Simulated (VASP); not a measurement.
# BN (R3m) in VASP: vibrations by perturbation theory with LDA

Aim: the vibrations by perturbation theory of BN with LDA.

Everything below comes from runs of VASP 6.6.1. Logs are shortened: lines on timing, memory, paths and dates and some standing lists are left out, and cuts for length are marked.

## (1) The cell of the first run

It takes space group R3m (No. 160, trigonal). The conventional cell has a = 2.502 Å, b = 2.502 Å, c = 10.119 Å, α = 90.00°, β = 90.00°, γ = 120.00°. Within 1.9 Å of B (site symmetry 3m) lie 3 N at 1.44 Å. N (site symmetry 3m) has 3 B at 1.44 Å within 1.9 Å.

## (2) Vibrations by perturbation theory, LDA

Contents of INCAR:

```
SYSTEM = BN
  PREC = Accurate
  ENCUT = 600
  EDIFF = 1E-8
  ISMEAR = 0
  SIGMA = 0.01
  LREAL = .FALSE.
  LASPH = .TRUE.
  NELM = 120
  ALGO = Normal
  ISIF = 2
  LWAVE = .FALSE.
  LCHARG = .FALSE.
  NBANDS = 11
  IBRION = 8
  NSW = 1
  GGA_COMPAT = .FALSE.
```

Contents of KPOINTS:

```
Automatic mesh
0
G
  8 8 8
  0 0 0
```

Contents of POSCAR:

```
BN
1.0
    1.2511220000      0.7223350000      3.3729340000
   -1.2511220000      0.7223350000      3.3729340000
    0.0000000000     -1.4446710000      3.3729340000
B N
1 1
Direct
    0.9996710000      0.9996710000      0.9996710000
    0.3327620000      0.3327620000      0.3327620000
```

Potentials or basis: VASP PAW LDA potentials, release 64 (B, N).

Started as:

```console
cat potpaw_LDA.64/B/POTCAR potpaw_LDA.64/N/POTCAR > POTCAR
mpirun -np 1 vasp_std > vasp.out
```

OUTCAR:

```text
SYSTEM = BN
   PREC = Accurate
   ENCUT = 600
   EDIFF = 1E-8
   ISMEAR = 0
   LREAL = .FALSE.
   LASPH = .TRUE.
   NELM = 120
   ISIF = 2
   IBRION = 8
   NSW = 1

 ion  position               nearest neighbor table
   1  1.000  1.000  1.000-   2 1.44   2 1.44   2 1.44
   2  0.333  0.333  0.333-   1 1.44   1 1.44   1 1.44

  LATTYP: Found a trigonal (rhomboedric) cell.
 ALAT       =     3.6692993717
 COS(alpha) =     0.7674785490

  Lattice vectors:

 A1 = (   1.2511220000,   0.7223350000,   3.3729340000)
 A2 = (  -1.2511220000,   0.7223350000,   3.3729340000)
 A3 = (   0.0000000000,  -1.4446710000,   3.3729340000)

Analysis of symmetry for initial positions (statically):
=====================================================================
 Subroutine PRICEL returns:
 Original cell was already a primitive cell.

 Routine SETGRP: Setting up the symmetry group for a
 trigonal (rhombohedral) supercell.

 Subroutine GETGRP returns: Found  6 space group operations
 (whereof  6 operations were pure point group operations)
 out of a pool of 12 trial point group operations.

The static configuration has the point symmetry C_3v.

Analysis of symmetry for dynamics (positions and initial velocities):
=====================================================================
 Subroutine PRICEL returns:
 Original cell was already a primitive cell.

 Routine SETGRP: Setting up the symmetry group for a
 trigonal (rhombohedral) supercell.

 Subroutine GETGRP returns: Found  6 space group operations
 (whereof  6 operations were pure point group operations)
 out of a pool of 12 trial point group operations.

The dynamic configuration has the point symmetry C_3v.

 Subroutine INISYM returns: Found  6 space group operations
 (whereof  6 operations are pure point group operations),
 and found     1 'primitive' translations

----------------------------------------------------------------------------------------

                                     Primitive cell

  volume of cell :      18.2893

  direct lattice vectors                    reciprocal lattice vectors
     1.251122000  0.722335000  3.372934000     0.399641282  0.230733094  0.098825951
    -1.251122000  0.722335000  3.372934000    -0.399641282  0.230733094  0.098825951
     0.000000000 -1.444671000  3.372934000     0.000000000 -0.461466189  0.098825883

  length of vectors
     3.669299372  3.669299372  3.669299397     0.471929533  0.471929533  0.471929654

  position of ions in fractional coordinates (direct lattice)
     0.999671000  0.999671000  0.999671000
     0.332762000  0.332762000  0.332762000

  ion indices of the primitive-cell ions
   primitive index   ion index
                 1           1
                 2           2

----------------------------------------------------------------------------------------

 KPOINTS: Automatic mesh

Automatic generation of k-mesh.
 Grid dimensions read from file:
 generate k-points for:    8    8    8

 Generating k-lattice:

  Cartesian coordinates                     Fractional coordinates (reciprocal lattice)
     0.049955160  0.028841637  0.012353244     0.125000000 -0.000000000  0.000000000
    -0.049955160  0.028841637  0.012353244    -0.000000000  0.125000000  0.000000000
     0.000000000 -0.057683274  0.012353235     0.000000000  0.000000000  0.125000000

  Length of vectors
     0.058991192  0.058991192  0.058991207

  Shift w.r.t. Gamma in fractional coordinates (k-lattice)
     0.000000000  0.000000000  0.000000000

 Subroutine IBZKPT returns following result:
 ===========================================

 Found     65 irreducible k-points:

 Following reciprocal coordinates:
            Coordinates               Weight
  0.000000  0.000000  0.000000      1.000000
  0.125000 -0.000000  0.000000      6.000000
  0.250000 -0.000000  0.000000      6.000000
  0.375000  0.000000  0.000000      6.000000
  0.500000 -0.000000  0.000000      3.000000
  0.125000  0.125000  0.000000      6.000000
[... 16 lines left out ...]
  0.250000  0.125000  0.125000      6.000000
  0.375000  0.125000  0.125000      6.000000
 [... further k-points ...]
   k-points           NKPTS =     65   k-points in BZ     NKDIM =     65   number of bands    NBANDS=     11
   number of dos      NEDOS =    301   number of ions     NIONS =      2
   total plane-waves  NPLWV =  27000
   dimension x,y,z NGX =    30 NGY =   30 NGZ =   30
   dimension x,y,z NGXF=    60 NGYF=   60 NGZF=   60
   ions per type =               1   1
   NGX,Y,Z   is equivalent  to a cutoff of  13.59, 13.59, 13.59 a.u.
[... 16 lines left out ...]
   NFREE  =      0    steps in history (QN), initial steepest desc. (CG)
   ISIF   =      2    stress and relaxation
   ISYM   =      2    0-nonsym 1-usesym 2-fastsym
   POTIM  = 0.5000    time-step for ionic-motion
   TEBEG  =    0.0;   TEEND  =   0.0 temperature during run
   PSTRESS=    0.0 pullay stress
   NELECT =       8.0000    total number of electrons
   NUPDOWN=      -1.0000    fix difference up-down
   EMIN   =  10.00;   EMAX   =-10.00  energy-range for DOS
   EFERMI =   0.00;   METHOD = LEGACY
   ISMEAR =     0;   SIGMA  =   0.01  broadening in eV -4-tet -1-fermi 0-gaus
   EFERMI_NEDOS =   21; number of points for ismear=-14 and -15
   IALGO  =     38    algorithm
   IMIX   =      4    mixing-type and parameters
     AMIX     =   0.40;   BMIX     =  1.00
     AMIX_MAG =   1.60;   BMIX_MAG =  1.00
  volume/ion in A,a.u.               =       9.14        61.71
  Fermi-wavevector in a.u.,A,eV,Ry     =   1.242717  2.348395 21.012102  1.544346
  Thomas-Fermi vector in A             =   2.377059
   LORBIT       =      0    0 simple, 1 ext, 2 COOP (PROOUT), +10 PAW based schemes
   GGA     = CA    functional components
   LHFCALC =     F    Hartree Fock is set to
   AEXX    =    0.0000 exact exchange contribution
   IVDW    =     0    specifies the selected vdW correction
   LEPSILON=     F    determine dielectric tensor
   LRPA    =     F    only Hartree local field effects (RPA)
 non-spin polarized calculation
 Gauss-broadening in eV      SIGMA  =   0.01
  energy-cutoff  :      600.00
  volume of cell :       18.29
 maximum number of plane-waves:       628
 NGX is ok and might be reduce to    30

--------------------------------------- Ionic step        1  -------------------------------------------

 number of electron       8.0000000 magnetization

 Free energy of the ion-electron system (eV)
  ---------------------------------------------------
  ext. energy  EPLUGINS =         0.00000000
  ---------------------------------------------------
  free energy    TOTEN  =       -19.28861291 eV

  energy without entropy =      -19.28861291  energy(sigma->0) =      -19.28861291

 E-fermi :   2.0692     XC(G=0): -10.4316

 val. band max:        1.9959694245   @ k =  -0.1250   0.5000   0.1250
 cond. band min:       6.0926023839   @ k =   0.5000   0.5000   0.0000
 fundamental gap:      4.0966329594
 Fermi energy:         2.0691994931

 k-point     1 :       0.0000    0.0000    0.0000
  band No.  band energies     occupation
      1     -15.5635      2.00000
      2      -2.2035      2.00000
      3       0.7045      2.00000
      4       0.7045      2.00000
      5       6.8453      0.00000
      6      13.5660      0.00000
      7      13.5660      0.00000
      8      14.9751      0.00000
      9      16.8084      0.00000
     10      27.6474      0.00000
     11      29.4370      0.00000
[... 309 lines left out ...]
 k-point    24 :       0.3750    0.1250    0.1250
  band No.  band energies     occupation
      1     -14.3013      2.00000
      2      -3.0713      2.00000
      3      -1.5023      2.00000
      4      -0.9060      2.00000
      5       9.6980      0.00000
      6      12.2353      0.00000
      7      13.4712      0.00000
      8      18.0130      0.00000
      9      18.8680      0.00000
     10      23.5175      0.00000
     11      25.5900      0.00000

 [... further k-points ...]

------------------------ aborting loop because EDIFF is reached ----------------------------------------

  FORCE on cell =-STRESS in cart. coord.  units (eV):
  Direction    XX          YY          ZZ          XY          YZ          ZX
  --------------------------------------------------------------------------------------
  -------------------------------------------------------------------------------------
  Total       -0.6130166     -0.6130161     -0.1363570      0.0000000      0.0000000      0.0000000
  in kB      -53.7013530    -53.7013099    -11.9451173      0.0000000      0.0000012      0.0000000
  external PRESSURE =     -39.7825934 kB  Pullay stress =       0.0000000 kB

 VOLUME and BASIS-vectors are now :
 -----------------------------------------------------------------------------
  energy-cutoff  :      600.00
  volume of cell :       18.29
      direct lattice vectors                 reciprocal lattice vectors
     1.251122000  0.722335000  3.372934000     0.399641282  0.230733094  0.098825951
    -1.251122000  0.722335000  3.372934000    -0.399641282  0.230733094  0.098825951
     0.000000000 -1.444671000  3.372934000     0.000000000 -0.461466189  0.098825883

 POSITION                                       TOTAL-FORCE (eV/Angst)
 -----------------------------------------------------------------------------------
      0.00000     -0.00000     10.11547         0.000000      0.000000     -0.002179
      0.00000     -0.00000      3.36715         0.000000     -0.000000      0.002179
 -----------------------------------------------------------------------------------
    total drift:                               -0.000000      0.000022      0.000014

  FREE ENERGIE OF THE ION-ELECTRON SYSTEM (eV)
  ---------------------------------------------------
  free  energy   TOTEN  =       -19.2886129085 eV

  energy  without entropy=      -19.2886129085  energy(sigma->0) =      -19.28861291

[... ionic steps 2 to 3 ...]

--------------------------------------- Ionic step        4  -------------------------------------------

------------------------ aborting loop because EDIFF is reached ----------------------------------------
[... 11 lines left out ...]
[... ionic steps 8 to 8 ...]

--------------------------------------- Ionic step        9  -------------------------------------------

 Free energy of the ion-electron system (eV)
  ---------------------------------------------------
  ---------------------------------------------------
  free energy    TOTEN  =        -0.24361535 eV

  energy without entropy =       -0.24361535

------------------------ aborting loop because EDIFF is reached ----------------------------------------

 INTERNAL STRAIN TENSOR  FOR ION    2  DIRECTION 3   (eV/Angst):
 -----------------------------------------------------------------------------
    -0.08590  0.00000  0.00000
     0.00000 -0.08590 -0.00000
    -0.00000 -0.00000  0.40250

 INTERNAL STRAIN TENSOR FOR ION    2 for displacements in x,y,z  (eV/Angst):
          X           Y           Z          XY          YZ          ZX
  --------------------------------------------------------------------------------
  x     0.00000     0.00000     0.00000    12.19858     0.00000     0.03641
  y    12.19858   -12.19857    -0.00000    -0.00000    -0.04160    -0.00000
  z    -0.08590    -0.08590     0.40250     0.00000    -0.00000     0.00000

 SECOND DERIVATIVES (NOT SYMMETRIZED)
 ------------------------------------
               1X          1Y          1Z          2X          2Y          2Z
  1X   -41.141528    0.000000    0.000000   41.141528    0.000000    0.000000
  1Y    -0.000000  -41.141495    0.000001    0.000000   41.141495   -0.000001
  1Z     0.000000    0.000001  -13.304261    0.000000   -0.000001   13.304261
  2X    41.150157    0.000000    0.000000  -41.150157   -0.000000    0.000000
  2Y     0.000000   41.150123   -0.000001    0.000000  -41.150123    0.000001
  2Z     0.000000   -0.000001   13.304231    0.000000    0.000001  -13.304231

 Eigenvectors and eigenvalues of the dynamical matrix
 ----------------------------------------------------

   1 f  =   40.600296 THz   255.099185 2PiTHz 1354.280107 cm-1   167.909258 meV
             X         Y         Z           dx          dy          dz
      0.000000 -0.000001 10.115473    -0.751154    0.000000   -0.000000
      0.000000 -0.000000  3.367153     0.660127   -0.000000    0.000000
[... 21 lines left out ...]
   6 f/i=    0.002111 THz     0.013263 2PiTHz    0.070412 cm-1     0.008730 meV
             X         Y         Z           dx          dy          dz
      0.000000 -0.000001 10.115473    -0.660100   -0.006017   -0.000000
      0.000000 -0.000000  3.367153    -0.751122   -0.006847   -0.000000

--------------------------------------------------------------------------------------------------------

 ELASTIC MODULI CONTR FROM IONIC RELAXATION (kBar)
 Direction    XX          YY          ZZ          XY          YZ          ZX
 --------------------------------------------------------------------------------
 XX        -314.3761    314.2781      0.2222      0.0000      0.7342     -0.0000
 YY         314.2781   -314.3756      0.2222     -0.0000     -0.7342      0.0000
 ZZ           0.2222      0.2222     -1.0101      0.0000      0.0000      0.0000
 XY           0.0000     -0.0000      0.0000   -314.3270     -0.0000     -0.3937
 YZ           0.7342     -0.7342      0.0000     -0.0000     -0.0017      0.0000
 ZX          -0.0000      0.0000      0.0000     -0.3937      0.0000     -0.0005
 --------------------------------------------------------------------------------
```

Run time: 5.5 min. Hardware: 1 thread of Intel Xeon Platinum 8259CL at 2.50GHz (Skylake/Cascade Lake), shared host; peak memory 0.29 GiB.

Results:

* Highest phonon frequency at Γ, LO-TO splitting left out: 1354 cm⁻¹

Phonon frequencies in cm⁻¹ (negative: imaginary):
```
              q point          frequencies
(0.000, 0.000, 0.000)  0 0 0 770 1354 1354
```

Caveat: the k points lie up to 0.37 Å⁻¹ apart; the cell stands under pressure or tension, which shifts response properties.
